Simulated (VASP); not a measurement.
Input of a VASP 6.6.1 run:

INCAR

```
PREC = Accurate ; ENCUT = 520
EDIFF = 1E-6 ; ISMEAR = 0
SIGMA = 0.05 ; LREAL = Auto
LASPH = T ; NELM = 150
ALGO = Normal ; ISIF = 2
LWAVE = F ; LCHARG = F
ISPIN = 2 ; MAGMOM = 0 0 0 0 0 0 0 0 0 0 0 0 0 0 0 0 0
LORBIT = 11 ; GGA = PE
NBANDS = 53
```

File KPOINTS:

```
Automatic mesh
0
Gamma
  2 2 2
```

File POSCAR:

```
Si16O
1.0
    0.0000000000      5.4300000000      5.4300000000
    5.4300000000      0.0000000000      5.4300000000
    5.4300000000      5.4300000000      0.0000000000
Si O
16 1
Direct
   -0.0051120626     -0.0050437385     -0.0021619705
    0.1122680479      0.0748870166      0.1658406077
    0.0000148250     -0.0574553407      0.5370236648
    0.1223242173      0.1059035912      0.6244093002
   -0.0481354512      0.5442444751      0.0050702578
    0.1191823204      0.6255239411      0.1219821363
   -0.0074646409      0.4814125230      0.4979521179
    0.1255124309      0.5709822284      0.6488862799
    0.4686608656      0.0471728361     -0.0080275322
    0.6189101289      0.1376828729      0.1247749540
    0.4964181400     -0.0033498158      0.4989387661
    0.6249694291      0.1212933702      0.6206344383
    0.4926551565      0.5131592081     -0.0053336096
    0.5807628913      0.6756790976      0.1171094843
    0.4968442910      0.4971196133      0.4922133517
    0.6183461326      0.6221284530      0.6205967772
    0.9315795580      0.3096226519      0.1873233886
```

Potentials or basis: VASP PAW PBE potentials, release 64 (Si, O).

Run with:

```console
$ cat potpaw_PBE.64/Si/POTCAR potpaw_PBE.64/O/POTCAR > POTCAR
$ mpirun -np 1 vasp_std > vasp.out
```

(1) Estimate the band gap on the k mesh.

(2) What does it give for the largest force?

(3) What does it give for the net moment?

(4) Predict the pressure.

Answers

(1) 0.49 eV.

(2) 0.053 eV/Å.

(3) 0.00 μB per cell.

(4) 4.3 GPa.

Caveat: the k points lie up to 0.50 Å⁻¹ apart.

The PBE single point behind this (17 atoms in its input) took 9.1 min of wall time on one MPI rank of Intel Xeon Platinum 8259CL (Skylake/Cascade Lake). The host was shared with other jobs, which can slow a run.
